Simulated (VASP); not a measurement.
# MgO (Fm-3m) in VASP: single point with RPBE

Aim: the single point of MgO with RPBE.

Everything below comes from runs of VASP 6.6.1. Logs are shortened: lines on timing, memory, paths and dates and some standing lists are left out, and cuts for length are marked.

## Step 1: The cell of the first run

The structure is cubic, space group Fm-3m (No. 225). The conventional cell has a = 4.299 Å, b = 4.299 Å, c = 4.299 Å, α = 90.00°, β = 90.00°, γ = 90.00°. Within 2.8 Å of Mg (site symmetry m-3m) lie 6 O at 2.15 Å. Within 2.8 Å of O (site symmetry m-3m) lie 6 Mg at 2.15 Å.

## Step 2: Single point, RPBE

Input file INCAR:

```
  ALGO = Normal
  EDIFF = 1E-6
  ENCUT = 600
  GGA = RP
  GGA_COMPAT = F
  ISIF = 2
  ISMEAR = 0
  LASPH = T
  LCHARG = F
  LREAL = F
  LWAVE = F
  NBANDS = 11
  NELM = 120
  PREC = Accurate
  SIGMA = 0.02
```

Input file KPOINTS:

```
k-points
0
Gamma
  8 8 8
```

Input file POSCAR:

```
MgO
1.0
    0.0000000000      2.1494104627      2.1494104627
    2.1494104627      0.0000000000      2.1494104627
    2.1494104627      2.1494104627      0.0000000000
Mg O
1 1
Direct
    0.0000000000      0.0000000000      0.0000000000
    0.5000000000      0.5000000000      0.5000000000
```

Potentials or basis: VASP PAW PBE potentials, release 64 (Mg, O).

The run is started by

```bash
$ cat potpaw_PBE.64/Mg/POTCAR potpaw_PBE.64/O/POTCAR > POTCAR
$ mpirun -np 1 vasp_std > vasp.out
```

OUTCAR:

```text
EDIFF = 1E-6
   ENCUT = 600
   GGA = RP
   ISIF = 2
   ISMEAR = 0
   LASPH = T
   LREAL = F
   NELM = 120
   PREC = Accurate

 ion  position               nearest neighbor table
   1  0.000  0.000  0.000-   2 2.15   2 2.15   2 2.15   2 2.15   2 2.15   2 2.15
   2  0.500  0.500  0.500-   1 2.15   1 2.15   1 2.15   1 2.15   1 2.15   1 2.15

  LATTYP: Found a face centered cubic cell.
 ALAT       =     4.2988209254

  Lattice vectors:

 A1 = (   0.0000000000,   2.1494104627,   2.1494104627)
 A2 = (   2.1494104627,   0.0000000000,   2.1494104627)
 A3 = (   2.1494104627,   2.1494104627,   0.0000000000)

Analysis of symmetry for initial positions (statically):
=====================================================================
 Subroutine PRICEL returns:
 Original cell was already a primitive cell.

 Routine SETGRP: Setting up the symmetry group for a
 face centered cubic supercell.

 Subroutine GETGRP returns: Found 48 space group operations
 (whereof 48 operations were pure point group operations)
 out of a pool of 48 trial point group operations.

The static configuration has the point symmetry O_h .

Analysis of symmetry for dynamics (positions and initial velocities):
=====================================================================
 Subroutine PRICEL returns:
 Original cell was already a primitive cell.

 Routine SETGRP: Setting up the symmetry group for a
 face centered cubic supercell.

 Subroutine GETGRP returns: Found 48 space group operations
 (whereof 48 operations were pure point group operations)
 out of a pool of 48 trial point group operations.

The dynamic configuration has the point symmetry O_h .

 Subroutine INISYM returns: Found 48 space group operations
 (whereof 48 operations are pure point group operations),
 and found     1 'primitive' translations

----------------------------------------------------------------------------------------

                                     Primitive cell

  volume of cell :      19.8604

  direct lattice vectors                    reciprocal lattice vectors
     0.000000000  2.149410463  2.149410463    -0.232621925  0.232621925  0.232621925
     2.149410463  0.000000000  2.149410463     0.232621925 -0.232621925  0.232621925
     2.149410463  2.149410463  0.000000000     0.232621925  0.232621925 -0.232621925

  length of vectors
     3.039725427  3.039725427  3.039725427     0.402912993  0.402912993  0.402912993

  position of ions in fractional coordinates (direct lattice)
     0.000000000  0.000000000  0.000000000
     0.500000000  0.500000000  0.500000000

  ion indices of the primitive-cell ions
   primitive index   ion index
                 1           1
                 2           2

----------------------------------------------------------------------------------------

 KPOINTS: k-points

Automatic generation of k-mesh.
 Grid dimensions read from file:
 generate k-points for:    8    8    8

 Generating k-lattice:

  Cartesian coordinates                     Fractional coordinates (reciprocal lattice)
    -0.029077741  0.029077741  0.029077741     0.125000000  0.000000000  0.000000000
     0.029077741 -0.029077741  0.029077741     0.000000000  0.125000000  0.000000000
     0.029077741  0.029077741 -0.029077741     0.000000000  0.000000000  0.125000000

  Length of vectors
     0.050364124  0.050364124  0.050364124

  Shift w.r.t. Gamma in fractional coordinates (k-lattice)
     0.000000000  0.000000000  0.000000000

 Subroutine IBZKPT returns following result:
 ===========================================

 Found     29 irreducible k-points:

 Following reciprocal coordinates:
            Coordinates               Weight
  0.000000  0.000000  0.000000      1.000000
  0.125000  0.000000  0.000000      8.000000
  0.250000  0.000000  0.000000      8.000000
  0.375000  0.000000  0.000000      8.000000
  0.500000  0.000000  0.000000      4.000000
  0.125000  0.125000  0.000000      6.000000
[... 16 lines left out ...]
  0.500000  0.250000  0.125000     48.000000
 -0.375000  0.250000  0.125000     24.000000
 [... further k-points ...]
   k-points           NKPTS =     29   k-points in BZ     NKDIM =     29   number of bands    NBANDS=     11
   number of dos      NEDOS =    301   number of ions     NIONS =      2
   total plane-waves  NPLWV =  13824
   dimension x,y,z NGX =    24 NGY =   24 NGZ =   24
   dimension x,y,z NGXF=    48 NGYF=   48 NGZF=   48
   ions per type =               1   1
   NGX,Y,Z   is equivalent  to a cutoff of  13.13, 13.13, 13.13 a.u.
   NGXF,Y,Z  is equivalent  to a cutoff of  26.25, 26.25, 26.25 a.u.
 SYSTEM =  unknown system
   PREC   = accura    normal or accurate (medium, high low for compatibility)
   ISTART =      0    job   : 0-new  1-cont  2-samecut
   ICHARG =      2    charge: 1-file 2-atom 10-const
   ISPIN  =      1    spin polarized calculation?
   LNONCOLLINEAR =      F non collinear calculations
   LSORBIT =      F    spin-orbit coupling
   LASPH  =      T    aspherical Exc in radial PAW
   ENCUT  =  600.0 eV  44.10 Ry    6.64 a.u.   6.07  6.07  6.07*2*pi/ulx,y,z
   NELM   =    120;   NELMIN=  2; NELMDL= -5     # of ELM steps
   EDIFF  = 0.1E-05   stopping-criterion for ELM
   LREAL  =      F    real-space projection
   EDIFFG = 0.1E-04   stopping-criterion for IOM
   NSW    =      0    number of steps for IOM
   IBRION =     -1    ionic relax: 0-MD 1-quasi-New 2-CG
   NFREE  =      0    steps in history (QN), initial steepest desc. (CG)
   ISIF   =      2    stress and relaxation
   ISYM   =      2    0-nonsym 1-usesym 2-fastsym
   POTIM  = 0.5000    time-step for ionic-motion
   TEBEG  =    0.0;   TEEND  =   0.0 temperature during run
   PSTRESS=    0.0 pullay stress
   NELECT =       8.0000    total number of electrons
   NUPDOWN=      -1.0000    fix difference up-down
   EMIN   =  10.00;   EMAX   =-10.00  energy-range for DOS
   EFERMI =   0.00;   METHOD = LEGACY
   ISMEAR =     0;   SIGMA  =   0.02  broadening in eV -4-tet -1-fermi 0-gaus
   EFERMI_NEDOS =   21; number of points for ismear=-14 and -15
   IALGO  =     38    algorithm
   IMIX   =      4    mixing-type and parameters
     AMIX     =   0.40;   BMIX     =  1.00
     AMIX_MAG =   1.60;   BMIX_MAG =  1.00
  volume/ion in A,a.u.               =       9.93        67.01
  Fermi-wavevector in a.u.,A,eV,Ry     =   1.209044  2.284762 19.888828  1.461788
  Thomas-Fermi vector in A             =   2.344633
   LORBIT       =      0    0 simple, 1 ext, 2 COOP (PROOUT), +10 PAW based schemes
   GGA     = RP    functional components
   LHFCALC =     F    Hartree Fock is set to
   AEXX    =    0.0000 exact exchange contribution
   IVDW    =     0    specifies the selected vdW correction
   LEPSILON=     F    determine dielectric tensor
   LRPA    =     F    only Hartree local field effects (RPA)
 non-spin polarized calculation
 Gauss-broadening in eV      SIGMA  =   0.02
  energy-cutoff  :      600.00
  volume of cell :       19.86
 maximum number of plane-waves:       684
   NGX = 13   NGY = 13   NGZ = 13

 number of electron       7.9999999 magnetization

 Free energy of the ion-electron system (eV)
  ---------------------------------------------------
  ext. energy  EPLUGINS =         0.00000000
  ---------------------------------------------------
  free energy    TOTEN  =       -11.24911710 eV

  energy without entropy =      -11.24911710  energy(sigma->0) =      -11.24911710

 E-fermi :   3.0625     XC(G=0): -10.5616

 val. band max:        2.9030712664   @ k =   0.0000   0.0000   0.0000
 cond. band min:       7.1622311486   @ k =   0.0000   0.0000   0.0000
 fundamental gap:      4.2591598822
 Fermi energy:         3.0625496625

 k-point     1 :       0.0000    0.0000    0.0000
  band No.  band energies     occupation
      1     -14.1352      2.00000
      2       2.9031      2.00000
      3       2.9031      2.00000
      4       2.9031      2.00000
      5       7.1622      0.00000
      6      18.4845      0.00000
      7      18.4845      0.00000
      8      18.4845      0.00000
      9      22.1945      0.00000
     10      23.9510      0.00000
     11      23.9510      0.00000

 k-point     2 :       0.1250    0.0000    0.0000
  band No.  band energies     occupation
      1     -13.9914      2.00000
      2       1.9828      2.00000
      3       2.8112      2.00000
      4       2.8112      2.00000
      5       8.0768      0.00000
      6      16.8135      0.00000
      7      18.8082      0.00000
      8      18.8082      0.00000
      9      22.9068      0.00000
     10      22.9068      0.00000
     11      24.1810      0.00000

 k-point     3 :       0.2500    0.0000    0.0000
  band No.  band energies     occupation
      1     -13.6203      2.00000
      2       0.3835      2.00000
      3       2.5989      2.00000
      4       2.5989      2.00000
      5       9.5459      0.00000
      6      15.2055      0.00000
      7      19.1901      0.00000
      8      19.1901      0.00000
      9      22.5330      0.00000
     10      22.5330      0.00000
     11      24.1058      0.00000

 k-point     4 :       0.3750    0.0000    0.0000
  band No.  band energies     occupation
      1     -13.2076      2.00000
      2      -0.9111      2.00000
      3       2.3986      2.00000
      4       2.3986      2.00000
      5      10.3684      0.00000
      6      14.8246      0.00000
      7      18.9331      0.00000
      8      18.9331      0.00000
      9      23.3727      0.00000
     10      23.8174      0.00000
     11      23.8174      0.00000
[... 239 lines left out ...]
 k-point    22 :       0.3750    0.2500    0.1250
  band No.  band energies     occupation
      1     -13.3549      2.00000
      2       0.0557      2.00000
      3       1.8421      2.00000
      4       2.3454      2.00000
      5      10.9023      0.00000
      6      14.2412      0.00000
      7      17.4763      0.00000
      8      19.9030      0.00000
      9      20.5892      0.00000
     10      24.7847      0.00000
     11      27.9025      0.00000

 k-point    23 :       0.5000    0.2500    0.1250
  band No.  band energies     occupation
      1     -13.0305      2.00000
      2      -0.5681      2.00000
      3       1.3096      2.00000
      4       2.1136      2.00000
      5      11.9876      0.00000
      6      14.2439      0.00000
      7      16.3341      0.00000
      8      19.4746      0.00000
      9      22.0729      0.00000
     10      24.6870      0.00000
     11      28.1350      0.00000

 k-point    24 :      -0.3750    0.2500    0.1250
  band No.  band energies     occupation
      1     -12.8876      2.00000
      2      -0.8285      2.00000
      3       1.1163      2.00000
      4       2.0025      2.00000
      5      12.2493      0.00000
      6      14.6301      0.00000
      7      15.9371      0.00000
      8      19.2267      0.00000
      9      22.8593      0.00000
     10      24.3469      0.00000
     11      28.2982      0.00000

 [... further k-points ...]

------------------------ aborting loop because EDIFF is reached ----------------------------------------

  FORCE on cell =-STRESS in cart. coord.  units (eV):
  Direction    XX          YY          ZZ          XY          YZ          ZX
  --------------------------------------------------------------------------------------
  -------------------------------------------------------------------------------------
  Total       -0.1427355     -0.1427355     -0.1427355      0.0000000      0.0000000     -0.0000000
  in kB      -11.5147475    -11.5147475    -11.5147475      0.0000000      0.0000000     -0.0000000
  external PRESSURE =     -11.5147475 kB  Pullay stress =       0.0000000 kB

 VOLUME and BASIS-vectors are now :
 -----------------------------------------------------------------------------
  energy-cutoff  :      600.00
  volume of cell :       19.86
      direct lattice vectors                 reciprocal lattice vectors
     0.000000000  2.149410463  2.149410463    -0.232621925  0.232621925  0.232621925
     2.149410463  0.000000000  2.149410463     0.232621925 -0.232621925  0.232621925
     2.149410463  2.149410463  0.000000000     0.232621925  0.232621925 -0.232621925

 POSITION                                       TOTAL-FORCE (eV/Angst)
 -----------------------------------------------------------------------------------
      0.00000      0.00000      0.00000         0.000000      0.000000      0.000000
      2.14941      2.14941      2.14941        -0.000000     -0.000000      0.000000
 -----------------------------------------------------------------------------------
    total drift:                               -0.000000     -0.000000      0.000000

  FREE ENERGIE OF THE ION-ELECTRON SYSTEM (eV)
  ---------------------------------------------------
  free  energy   TOTEN  =       -11.2491170985 eV

  energy  without entropy=      -11.2491170985  energy(sigma->0) =      -11.24911710
```

It took 4.5 s on 1 thread of Intel Xeon 8481C, shared host; peak memory 0.14 GiB.

Results:

- Free energy: -11.2491 eV
- Pressure: -1.2 GPa
- Band gap on the k mesh: 4.26 eV

Caveat: the PAW data sets were made with another functional, which shifts forces and pressure a little. A hybrid or GW would open this gap; RPBE tends to underestimate it.
